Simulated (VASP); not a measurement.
# Cl (Cmce) in VASP: further runs

Cl is run at these levels: PBE+D3(BJ); tasks: single point.

Everything below comes from runs of VASP 6.6.1. Logs are shortened: lines on timing, memory, paths and dates and some standing lists are left out, and cuts for length are marked.

**1. The cell of the first run**

The structure is orthorhombic, space group Cmce (No. 64). The conventional cell has a = 6.591 Å, b = 4.072 Å, c = 8.092 Å, α = 90.00°, β = 90.00°, γ = 90.00°. Cl (site symmetry m) has 1 Cl at 2.03 Å within 2.7 Å.

**2. Single point, PBE+D3(BJ)**

INCAR

```
ALGO = Normal
EDIFF = 1E-6
ENCUT = 520
GGA = PE
ISIF = 2
ISMEAR = -1
IVDW = 12
LASPH = True
LCHARG = False
LREAL = False
LWAVE = False
NBANDS = 22
NELM = 100
PREC = Accurate
SIGMA = 0.05
```

KPOINTS

```
k-points
0
Gamma
  7 7 4
```

POSCAR

```
Cl
1.0
    3.2956739493     -2.0361933673      0.0000000000
    3.2956739493      2.0361933673      0.0000000000
    0.0000000000      0.0000000000      8.0923743491
Cl
4
Direct
    0.3755574687      0.6244425313      0.3911434532
    0.1244425313      0.8755574687      0.8911434532
    0.6244425313      0.3755574687      0.6088565468
    0.8755574687      0.1244425313      0.1088565468
```

Potentials or basis: VASP PAW PBE potentials, release 64 (Cl).

Run with:

```sh
> cat potpaw_PBE.64/Cl/POTCAR > POTCAR
> mpirun -np 1 vasp_std > vasp.out
```

OUTCAR:

```text
EDIFF = 1E-6
   ENCUT = 520
   GGA = PE
   ISIF = 2
   ISMEAR = -1
   IVDW = 12
   LASPH = True
   LREAL = False
   NELM = 100
   PREC = Accurate
 IVDW          = 12

 ion  position               nearest neighbor table
   1  0.376  0.624  0.391-   3 2.03
   2  0.124  0.876  0.891-   4 2.03
   3  0.624  0.376  0.609-   1 2.03
   4  0.876  0.124  0.109-   2 2.03

  LATTYP: Found a base centered orthorhombic cell.
 ALAT       =     4.0723867346
 B/A-ratio  =     1.6185466480
 C/A-ratio  =     1.9871330688

  Lattice vectors:

 A1 = (  -3.2956739493,  -2.0361933673,   0.0000000000)
 A2 = (   3.2956739493,  -2.0361933673,   0.0000000000)
 A3 = (   0.0000000000,   0.0000000000,   8.0923743491)

Analysis of symmetry for initial positions (statically):
=====================================================================
 Subroutine PRICEL returns:
 Original cell was already a primitive cell.

 Routine SETGRP: Setting up the symmetry group for a
 base centered orthorhombic supercell.

 Subroutine GETGRP returns: Found  8 space group operations
 (whereof  4 operations were pure point group operations)
 out of a pool of  8 trial point group operations.

The static configuration has the point symmetry C_2h.
 The point group associated with its full space group is D_2h.

Analysis of symmetry for dynamics (positions and initial velocities):
=====================================================================
 Subroutine PRICEL returns:
 Original cell was already a primitive cell.

 Routine SETGRP: Setting up the symmetry group for a
 base centered orthorhombic supercell.

 Subroutine GETGRP returns: Found  8 space group operations
 (whereof  4 operations were pure point group operations)
 out of a pool of  8 trial point group operations.

The dynamic configuration has the point symmetry C_2h.
 The point group associated with its full space group is D_2h.

 Subroutine INISYM returns: Found  8 space group operations
 (whereof  4 operations are pure point group operations),
 and found     1 'primitive' translations

----------------------------------------------------------------------------------------

                                     Primitive cell

  volume of cell :     108.6099

  direct lattice vectors                    reciprocal lattice vectors
     3.295673949 -2.036193367  0.000000000     0.151714037 -0.245556246  0.000000000
     3.295673949  2.036193367  0.000000000     0.151714037  0.245556246  0.000000000
     0.000000000  0.000000000  8.092374349     0.000000000  0.000000000  0.123573127

  length of vectors
     3.873957951  3.873957951  8.092374349     0.288643412  0.288643412  0.123573127

  position of ions in fractional coordinates (direct lattice)
     0.375557469  0.624442531  0.391143453
     0.124442531  0.875557469  0.891143453
     0.624442531  0.375557469  0.608856547
     0.875557469  0.124442531  0.108856547

  ion indices of the primitive-cell ions
   primitive index   ion index
                 1           1
                 2           2
                 3           3
                 4           4

----------------------------------------------------------------------------------------

 KPOINTS: k-points

Automatic generation of k-mesh.
 Grid dimensions read from file:
 generate k-points for:    7    7    4

 Generating k-lattice:

  Cartesian coordinates                     Fractional coordinates (reciprocal lattice)
     0.021673434 -0.035079464  0.000000000     0.142857143  0.000000000  0.000000000
     0.021673434  0.035079464  0.000000000     0.000000000  0.142857143  0.000000000
     0.000000000  0.000000000  0.030893282     0.000000000  0.000000000  0.250000000

  Length of vectors
     0.041234773  0.041234773  0.030893282

  Shift w.r.t. Gamma in fractional coordinates (k-lattice)
     0.000000000  0.000000000  0.000000000

 Subroutine IBZKPT returns following result:
 ===========================================

 Found     48 irreducible k-points:

 Following reciprocal coordinates:
            Coordinates               Weight
  0.000000  0.000000  0.000000      1.000000
  0.142857  0.000000  0.000000      4.000000
  0.285714  0.000000  0.000000      4.000000
  0.428571  0.000000  0.000000      4.000000
  0.142857  0.142857  0.000000      2.000000
  0.285714  0.142857  0.000000      4.000000
[... 16 lines left out ...]
  0.428571  0.142857  0.250000      8.000000
 -0.428571  0.142857  0.250000      8.000000
 [... further k-points ...]
   k-points           NKPTS =     48   k-points in BZ     NKDIM =     48   number of bands    NBANDS=     22
   number of dos      NEDOS =    301   number of ions     NIONS =      4
   total plane-waves  NPLWV =  54000
   dimension x,y,z NGX =    30 NGY =   30 NGZ =   60
   dimension x,y,z NGXF=    60 NGYF=   60 NGZF=  120
   ions per type =               4
   NGX,Y,Z   is equivalent  to a cutoff of  12.87, 12.87, 12.33 a.u.
   NGXF,Y,Z  is equivalent  to a cutoff of  25.75, 25.75, 24.65 a.u.
 SYSTEM =  unknown system
   PREC   = accura    normal or accurate (medium, high low for compatibility)
   ISTART =      0    job   : 0-new  1-cont  2-samecut
   ICHARG =      2    charge: 1-file 2-atom 10-const
   ISPIN  =      1    spin polarized calculation?
   LNONCOLLINEAR =      F non collinear calculations
   LSORBIT =      F    spin-orbit coupling
   LASPH  =      T    aspherical Exc in radial PAW
   ENCUT  =  520.0 eV  38.22 Ry    6.18 a.u.   7.20  7.20 15.05*2*pi/ulx,y,z
   NELM   =    100;   NELMIN=  2; NELMDL= -5     # of ELM steps
   EDIFF  = 0.1E-05   stopping-criterion for ELM
   LREAL  =      F    real-space projection
   EDIFFG = 0.1E-04   stopping-criterion for IOM
   NSW    =      0    number of steps for IOM
   IBRION =     -1    ionic relax: 0-MD 1-quasi-New 2-CG
   NFREE  =      0    steps in history (QN), initial steepest desc. (CG)
   ISIF   =      2    stress and relaxation
   ISYM   =      2    0-nonsym 1-usesym 2-fastsym
   POTIM  = 0.5000    time-step for ionic-motion
   TEBEG  =    0.0;   TEEND  =   0.0 temperature during run
   PSTRESS=    0.0 pullay stress
   NELECT =      28.0000    total number of electrons
   NUPDOWN=      -1.0000    fix difference up-down
   EMIN   =  10.00;   EMAX   =-10.00  energy-range for DOS
   EFERMI =   0.00;   METHOD = LEGACY
   ISMEAR =    -1;   SIGMA  =   0.05  broadening in eV -4-tet -1-fermi 0-gaus
   EFERMI_NEDOS =   21; number of points for ismear=-14 and -15
   IALGO  =     38    algorithm
   IMIX   =      4    mixing-type and parameters
     AMIX     =   0.40;   BMIX     =  1.00
     AMIX_MAG =   1.60;   BMIX_MAG =  1.00
  volume/ion in A,a.u.               =      27.15       183.23
  Fermi-wavevector in a.u.,A,eV,Ry     =   1.041928  1.968959 14.770679  1.085614
  Thomas-Fermi vector in A             =   2.176571
   LORBIT       =      0    0 simple, 1 ext, 2 COOP (PROOUT), +10 PAW based schemes
   GGA     = PE    functional components
   LHFCALC =     F    Hartree Fock is set to
   AEXX    =    0.0000 exact exchange contribution
   IVDW    =    12    specifies the selected vdW correction
   LEPSILON=     F    determine dielectric tensor
   LRPA    =     F    only Hartree local field effects (RPA)
 non-spin polarized calculation
  energy-cutoff  :      520.00
  volume of cell :      108.61
 maximum number of plane-waves:      2948
 NGX is ok and might be reduce to    30

 number of electron      28.0000006 magnetization

 Free energy of the ion-electron system (eV)
  ---------------------------------------------------
  ext. energy  EPLUGINS =         0.00000000
  ---------------------------------------------------
  free energy    TOTEN  =        -7.30569808 eV

  energy without entropy =       -7.30569808  energy(sigma->0) =       -7.30569808

 E-fermi :   1.0449     XC(G=0):  -8.0368

 val. band max:       -0.0519105316   @ k =   0.0000   0.0000   0.0000
 cond. band min:       2.1884429794   @ k =   0.0000   0.0000   0.0000
 fundamental gap:      2.2403535111
 Fermi energy:         1.0448707351

 k-point     1 :       0.0000    0.0000    0.0000
  band No.  band energies     occupation
      1     -16.7579      2.00000
      2     -16.3948      2.00000
      3     -13.0888      2.00000
      4     -12.1258      2.00000
      5      -5.7202      2.00000
      6      -4.3453      2.00000
[... 14 lines left out ...]
     21      10.8273      0.00000
     22      10.9164      0.00000

 k-point     2 :       0.1429    0.0000    0.0000
  band No.  band energies     occupation
      1     -16.7084      2.00000
      2     -16.3776      2.00000
      3     -13.0410      2.00000
      4     -12.1777      2.00000
      5      -5.7070      2.00000
      6      -4.4553      2.00000
[... 14 lines left out ...]
     21      10.2526      0.00000
     22      10.8696      0.00000

 k-point     3 :       0.2857    0.0000    0.0000
  band No.  band energies     occupation
      1     -16.5833      2.00000
      2     -16.3485      2.00000
      3     -12.9107      2.00000
      4     -12.3212      2.00000
      5      -5.6622      2.00000
      6      -4.7913      2.00000
[... 14 lines left out ...]
     21      10.4349      0.00000
     22      10.8656      0.00000
[... 476 lines left out ...]
 k-point    23 :       0.4286    0.1429    0.2500
  band No.  band energies     occupation
      1     -16.4942      2.00000
      2     -16.3476      2.00000
      3     -12.7704      2.00000
      4     -12.4081      2.00000
      5      -5.4722      2.00000
      6      -4.9360      2.00000
[... 14 lines left out ...]
     21      10.2781      0.00000
     22      10.6083      0.00000

 k-point    24 :      -0.4286    0.1429    0.2500
  band No.  band energies     occupation
      1     -16.4044      2.00000
      2     -16.3650      2.00000
      3     -12.6606      2.00000
      4     -12.5684      2.00000
      5      -5.3504      2.00000
      6      -5.2327      2.00000
[... 14 lines left out ...]
     21      10.8211      0.00000
     22      11.4560      0.00000

 [... further k-points ...]

------------------------ aborting loop because EDIFF is reached ----------------------------------------

 Edisp (eV)   -0.65189

 E8    (eV) :    -0.2189

  FORCE on cell =-STRESS in cart. coord.  units (eV):
  Direction    XX          YY          ZZ          XY          YZ          ZX
  --------------------------------------------------------------------------------------
  -------------------------------------------------------------------------------------
  Total      -0.04518    -0.18060    -0.51049     0.00000    -0.00000     0.00000
  in kB      -0.66648    -2.66417    -7.53059     0.00000    -0.00000     0.00000
  external pressure =       -3.62 kB  Pullay stress =        0.00 kB

 VOLUME and BASIS-vectors are now :
 -----------------------------------------------------------------------------
  energy-cutoff  :      520.00
  volume of cell :      108.61
      direct lattice vectors                 reciprocal lattice vectors
     3.295673949 -2.036193367  0.000000000     0.151714037 -0.245556246  0.000000000
     3.295673949  2.036193367  0.000000000     0.151714037  0.245556246  0.000000000
     0.000000000  0.000000000  8.092374349     0.000000000  0.000000000  0.123573127

 POSITION                                       TOTAL-FORCE (eV/Angst)
 -----------------------------------------------------------------------------------
      3.29567      0.50678      3.16528         0.000000     -0.083038      0.151507
      3.29567      1.52942      7.21147         0.000000      0.083038      0.151507
      3.29567     -0.50678      4.92710         0.000000      0.083038     -0.151507
      3.29567     -1.52942      0.88091         0.000000     -0.083038     -0.151507
 -----------------------------------------------------------------------------------
    total drift:                               -0.000000      0.000000      0.000000

  FREE ENERGIE OF THE ION-ELECTRON SYSTEM (eV)
  ---------------------------------------------------
  free  energy   TOTEN  =        -7.9575912708 eV

  energy  without entropy=       -7.9575912708  energy(sigma->0) =       -7.95759127
```

Run time: 35 s. Hardware: 1 thread of AMD EPYC 9R45 (Zen 5), shared host; peak memory 0.22 GiB.

What came out:

- Free energy: -7.9576 eV
- Pressure: -0.4 GPa
- Largest force: 0.173 eV/Å
- Band gap on the k mesh: 2.24 eV
- Dispersion energy per atom: -0.163 eV

Forces on the atoms (eV/Å):
```
Cl   0.000 -0.083  0.152
Cl   0.000  0.083  0.152
Cl   0.000  0.083 -0.152
Cl   0.000 -0.083 -0.152
```

Levels at points of the mesh, in eV from the valence-band top:
```csv
k point,band 11,band 12,band 13,band 14,band 15,band 16,band 17,band 18
"(0.00, 0.00, 0.00)",-0.98,-0.37,-0.21,0.00,2.24,3.09,6.85,7.22
"(0.00, 0.00, 0.50)",-0.83,-0.83,-0.10,-0.10,2.59,2.59,7.31,7.31
```

A k mesh can miss the band edges. Expect the measured gap to be larger: semilocal functionals such as PBE lack the derivative discontinuity.

(Continued in part 2 of 2.)
